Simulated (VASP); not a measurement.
# Si: single point with PBE

The system is Si, a slab with vacuum.

```
Si
1.0
     3.86763    0.00000    0.00000
    -1.93382    3.34947    0.00000
     0.00000    0.00000   27.42108
Si
10
Cartesian
  0.0000 0.0000 7.1568
  1.9338 1.1165 7.7843
  1.9338 1.1165 10.1709
  0.0000 2.2330 10.9424
  0.0000 2.2330 13.3174
  0.0000 0.0000 14.1037
  0.0000 0.0000 16.4787
  1.9338 1.1165 17.2502
  1.9338 1.1165 19.6368
  0.0000 2.2330 20.2643
```

```json
{
  "Program": "VASP 6.6.1",
  "Task": "single point",
  "Functional": "PBE",
  "Potentials or basis": "VASP PAW PBE potentials, release 64 (Si)",
  "Cutoff": "400 eV",
  "k mesh": "9 × 9 × 1",
  "Occupations": "gaussian, width 0.03 eV",
  "Spin": "no spin polarisation"
}
```

```json
{
 "Largest force": "0.009 eV/Å",
 "Band gap on the k mesh": "zero (bands 20 and 21 overlap by 0.45 eV)"
}
```

Forces on the atoms (eV/Å):
```
Si   0.000  0.000  0.003
Si   0.000  0.000 -0.002
Si   0.000  0.000 -0.009
Si   0.000  0.000  0.009
Si   0.000  0.000  0.000
Si   0.000  0.000  0.000
Si   0.000  0.000 -0.009
Si   0.000  0.000  0.009
Si   0.000  0.000  0.002
Si   0.000  0.000 -0.003
```

Levels at points of the mesh, in eV from the Fermi level:
```
           k point  band 18  band 19  band 20  band 21  band 22  band 23
(0.00, 0.00, 0.00)    -0.38    -0.38     0.07     0.68     1.27     1.54
```

It took 3.4 min on 1 thread of Intel Xeon 8481C, with other jobs on the host, peak memory 0.38 GiB.
